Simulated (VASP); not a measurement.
Input of a VASP 6.6.1 run:

The input INCAR:

```
SYSTEM = Al2Ru
ALGO     = Normal         ! electronic algorithm
EDIFF    = 1E-6           ! SCF threshold, eV
ENCUT    = 520            ! plane-wave cutoff, eV
GGA      = PS             ! functional
ISIF     = 2              ! what is computed and relaxed
ISMEAR   = 0              ! smearing method
ISPIN    = 2              ! spin polarisation
LASPH    = .True.         ! aspherical terms in the spheres
LCHARG   = .False.        ! write CHGCAR
LMAXMIX  = 4              ! l up to which the mixer works
LORBIT   = 11             ! projections on sites
LREAL    = .False.        ! projectors in reciprocal space
LWAVE    = .False.        ! write WAVECAR
MAGMOM   = 0 0 0.75       ! initial moments
NBANDS   = 21             ! bands
NELM     = 150            ! most SCF steps
NUPDOWN  = 0.75           ! fixed moment
PREC     = Accurate       ! precision mode
SIGMA    = 0.15           ! smearing width, eV
```

File KPOINTS:

```
k-points
0
Gamma
  20 20 20
  0 0 0
```

The input POSCAR:

```
Al2Ru
1.0
   -1.4179163248      1.4179163248      3.8259392533
    1.4179163248     -1.4179163248      3.8259392533
    1.4179163248      1.4179163248     -3.8259392533
Al Ru
2 1
Direct
    0.6590805105      0.6590805105      0.0000000000
    0.3409194895      0.3409194895      0.0000000000
    0.0000000000      0.0000000000      0.0000000000
```

Potentials or basis: VASP PAW PBE potentials, release 64 (Al, Ru_pv).

Run with:

```sh
$ cat potpaw_PBE.64/Al/POTCAR potpaw_PBE.64/Ru_pv/POTCAR > POTCAR
$ mpirun -np 1 vasp_std > vasp.out
```

(1) Estimate the pressure.

(2) Estimate the largest force.

## Answers

(1) 99.3 GPa.

(2) 1.248 eV/Å.

Caveat: the cell stands under pressure; the PAW data sets were made with another functional, which shifts forces and pressure a little; the total moment is fixed, so each spin has its own Fermi level and the state may be an excited one.

Cost: the PBEsol single point behind this (3 atoms in its input) took 23 min (wall time) on one MPI rank of virtual AMD Turin. The host was shared, so the time is rough.
